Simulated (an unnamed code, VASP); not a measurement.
**Cd: VASP beside the unnamed code**

The input INCAR:

```
  PREC = Accurate
  ENCUT = 600
  EDIFF = 1E-7
  ISMEAR = -1
  SIGMA = 0.1
  LREAL = False
  LASPH = True
  NELM = 60
  ALGO = Normal
  ISIF = 3
  LWAVE = False
  LCHARG = False
  GGA = RE
  IBRION = 2
  NSW = 80
  EDIFFG = -0.01
```

File KPOINTS:

```
regular mesh
0
Gamma
  11 11 11
```

The input POSCAR:

```
Cd
1.0
    2.8566758760      0.0000000000      0.0000000000
    0.0000000000      2.8566758760      0.0000000000
    0.0000000000      0.0000000000      2.8566758760
Cd
1
Direct
    0.0000000000      0.0000000000      0.0000000000
```

Input for the unnamed code:

```yaml
crystal:
  lattice:
    - [2.856675876, 0.0, 0.0]
    - [0.0, 2.856675876, 0.0]
    - [0.0, 0.0, 2.856675876]
  atoms:
    - { symbol: Cd, position: [0.0, 0.0, 0.0] }
hamiltonian:
  xc: revpbe
  pseudopotentials:
    kind: paw
    paw:
      Cd: "pseudopotentials/Cd.paw"
basis:
  ecutwfc: 420
  fft_grid_basis: typed
kpoints:
  mp_grid: { grid: [11, 11, 11], shift: [0, 0, 0] }
magnetization:
  spin_polarized: false
scf:
  occupations: { method: fermi_dirac, width: 0.1 }
relax:
  max_steps: 60
  f_tol: 0.01
  cell: {}
```

Alike in both runs: task relaxation of cell and atoms; functional revPBE; k mesh 11 × 11 × 11; occupations fermi-dirac, width 0.1 eV; no spin polarisation.

|  | VASP | unnamed code |
| --- | --- | --- |
| version | VASP 6.6.1 | unnamed code |
| potentials or method | VASP PAW PBE potentials, release 64 (Cd), cutoff 600 eV | plane waves (420 eV) with PAW, scalar-relativistic |
| valence electrons in the cell | 12 | 20 |

VASP gave:

```
relaxed volume (Å³/atom)                                     : 28.42
relaxed cell length with the largest relative difference (Å) : 3.052
```

**Question.** Estimate the unnamed code's values.

**Answer.** Relaxed volume (Å³/atom): 28.21; relaxed cell length with the largest relative difference (Å): 3.044.

VASP's potentials were made for PBE, not for revPBE. VASP's potentials hold 12 valence electrons a cell and the unnamed code's 20, so a difference there can come from the potentials and not from the codes.

Noted on VASP's run: the volume moved by over 15 %.
